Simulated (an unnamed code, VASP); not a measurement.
## Rb3H in VASP and in the unnamed code

```
CELL_PARAMETERS angstrom
5.01683 0.00000 0.00000
0.00000 5.01683 0.00000
0.00000 0.00000 5.01683
ATOMIC_POSITIONS crystal
Rb 0.00000 0.50000 0.50000
Rb 0.50000 0.00000 0.50000
Rb 0.50000 0.50000 0.00000
H 0.00000 0.00000 0.00000
```

Alike in both runs: task single point; functional PBE; k mesh 4 × 4 × 4; occupations gaussian, width 0.1 eV; no spin polarisation.

|  | VASP | unnamed code |
| --- | --- | --- |
| version | VASP 6.6.1 | unnamed code |
| potentials or method | VASP PAW PBE potentials, release 64 (Rb_sv, H) | scalar-relativistic, plane waves, PAW |
| plane-wave cutoff (eV) | 520 | 420 |
| valence electrons in the cell | 28 | 28 |

|  | VASP | unnamed code | unnamed code less VASP |
| --- | --- | --- | --- |
| gap on the k mesh at the Fermi level (eV) | none | none | - |
| pressure (GPa) | 6.6 | 6.6 | -0.02 |

A gap of «none» marks a metal or a gap that the smearing closes. The functional is the same, so the differences come from potentials, cutoffs and numerics.

Time and hardware:

- unnamed code: 1.6 s of wall time on 1 thread of an Intel Xeon Platinum 8488C (Sapphire Rapids), started by `dft run input.yaml --threads 1 --pin off --max-ram 2560MiB --backend cpu --events-out ev --progress --plain --runs-dir out`.

Each run was timed once on a host shared with other jobs, which can slow it. A run may also have computed things that aren't shown. The unnamed code was a development build.
